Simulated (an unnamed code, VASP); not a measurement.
# B3Br: VASP beside the unnamed code

INCAR

```
SYSTEM = B3Br
PREC     = Accurate       ! precision mode
ENCUT    = 600            ! plane-wave cutoff, eV
EDIFF    = 1E-7           ! SCF threshold, eV
ISMEAR   = 0              ! smearing method
SIGMA    = 0.02           ! smearing width, eV
LREAL    = .FALSE.        ! projectors in reciprocal space
LASPH    = .TRUE.         ! aspherical terms in the spheres
NELM     = 100            ! most SCF steps
ALGO     = Normal         ! electronic algorithm
ISIF     = 3              ! what is computed and relaxed
LWAVE    = .FALSE.        ! write WAVECAR
LCHARG   = .FALSE.        ! write CHGCAR
GGA      = PE             ! functional
IBRION   = 2              ! ionic algorithm
NSW      = 100            ! ionic steps
EDIFFG   = -0.01          ! ionic threshold
```

Contents of KPOINTS:

```
regular mesh
0
G
  6 6 6
  0 0 0
```

The input POSCAR:

```
B3Br
1.0
    2.1391015527      1.2350108573      8.1720217845
   -2.1391015527      1.2350108573      8.1720217845
    0.0000000000     -2.4700217146      8.1720217845
B Br
6 2
Direct
    0.0980216579      0.6451649867      0.7999153082
    0.6451649867      0.7999153082      0.0980216579
    0.7999153082      0.0980216579      0.6451649867
    0.9019783421      0.3548350133      0.2000846918
    0.3548350133      0.2000846918      0.9019783421
    0.2000846918      0.9019783421      0.3548350133
    0.5966414311      0.5966414311      0.5966414311
    0.4033585689      0.4033585689      0.4033585689
```

Input for the unnamed code:

```yaml
crystal:
  lattice:
    - [2.1391015527, 1.2350108573, 8.1720217845]
    - [-2.1391015527, 1.2350108573, 8.1720217845]
    - [0.0, -2.4700217146, 8.1720217845]
  atoms:
    - { symbol: B, position: [0.0980216579, 0.6451649867, 0.7999153082] }
    - { symbol: B, position: [0.6451649867, 0.7999153082, 0.0980216579] }
    - { symbol: B, position: [0.7999153082, 0.0980216579, 0.6451649867] }
    - { symbol: B, position: [0.9019783421, 0.3548350133, 0.2000846918] }
    - { symbol: B, position: [0.3548350133, 0.2000846918, 0.9019783421] }
    - { symbol: B, position: [0.2000846918, 0.9019783421, 0.3548350133] }
    - { symbol: Br, position: [0.5966414311, 0.5966414311, 0.5966414311] }
    - { symbol: Br, position: [0.4033585689, 0.4033585689, 0.4033585689] }
basis:
  ecutwfc: 420
kpoints:
  mp_grid: { grid: [6, 6, 6] }
hamiltonian:
  xc: pbe
scf:
  occupations: { method: gaussian, width: 0.02 }
output:
  forces: true
  stress: true
  eigenvalues: true
relax:
  adjacent_minimum: "off"
  f_tol: 0.01
  max_steps: 80
  cell: { stress_tol: 0.05 }
```

Alike in both runs: task relaxation of cell and atoms; functional PBE; k mesh 6 × 6 × 6; occupations gaussian, width 0.02 eV; no spin polarisation.

|  | VASP | unnamed code |
| --- | --- | --- |
| version | VASP 6.6.1 | unnamed code |
| potentials or method | VASP PAW PBE potentials, release 64 (B, Br) | scalar-relativistic, plane waves, PAW |
| plane-wave cutoff (eV) | 600 | 420 |
| valence electrons in the cell | 32 | 32 |

|  | VASP | unnamed code | unnamed code less VASP |
| --- | --- | --- | --- |
| gap on the k mesh at the Fermi level, each at its own relaxed structure (eV) | 0.95 | 0.97 | +0.020 |
| relaxed volume (Å³/atom) | 16.20 | 16.42 | +0.214 |
| relaxed length of the cell vector where the two differ most in proportion (Å) | 8.541 | 8.646 | +0.1044 |

Cost of the runs:

|  | VASP | unnamed code |
| --- | --- | --- |
| wall time | not given | 54 s |
| run on | 1 core | 1 thread |
| processor | Intel Xeon Platinum 8488C (Sapphire Rapids) | Intel Xeon Platinum 8259CL (Skylake/Cascade Lake) |
| launch command | `mpirun -np 1 vasp_std > vasp.out` | `dft run input.yaml --threads 1 --pin off --max-ram 2560MiB --backend cpu --events-out ev --progress --plain --runs-dir out` |

Each run was timed once on a shared host, so it is rough. The unnamed code's time covers its whole relaxation, of 5 steps. The unnamed code was a development build. These times show the scale of the cost.
